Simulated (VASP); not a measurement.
Write the native input for VASP 6.6.1 that does the following.

- Task: single point
- Functional: PBE
- Potentials or basis: VASP PAW PBE potentials, release 64 (Ru_pv)
- Cutoff: 500 eV
- k mesh: 18 × 18 × 10
- Occupations: gaussian, width 0.1 eV
- Spin: no spin polarisation
- Dipole correction: no
- Further INCAR settings: ALGO = Normal; EDIFF = 1e-06; NBANDS = 21

The structure of Ru lies in POSCAR:

```
Ru
1.0
    2.7198286988      0.0000000000      0.0000000000
   -1.3599143494      2.3554407471      0.0000000000
    0.0000000000      0.0000000000      4.2967648166
Ru
2
Direct
    0.3333333333      0.6666666667      0.2500000000
    0.6666666667      0.3333333333      0.7500000000
```

The input as run:

INCAR

```
ALGO = Normal ; EDIFF = 1E-6
ENCUT = 500 ; GGA = PE
GGA_COMPAT = False ; ISIF = 2
ISMEAR = 0 ; LASPH = True
LCHARG = False ; LREAL = False
LWAVE = False ; NBANDS = 21
NELM = 120 ; PREC = Accurate
SIGMA = 0.1
```

KPOINTS

```
k-points
0
Gamma
  18 18 10
```

Potentials or basis: VASP PAW PBE potentials, release 64 (Ru_pv).

Launch:

```console
$ cat potpaw_PBE.64/Ru_pv/POTCAR > POTCAR
$ mpirun -np 1 vasp_std > vasp.out
```

It gave:

```yaml
Pressure: 0.0 GPa
Band_gap_on_the_k_mesh: zero (bands 14 and 15 overlap by 3.07 eV)
```

Run time: 2.4 min on 1 thread of Intel Xeon 8481C, with other jobs on the host, peak memory 0.21 GiB.
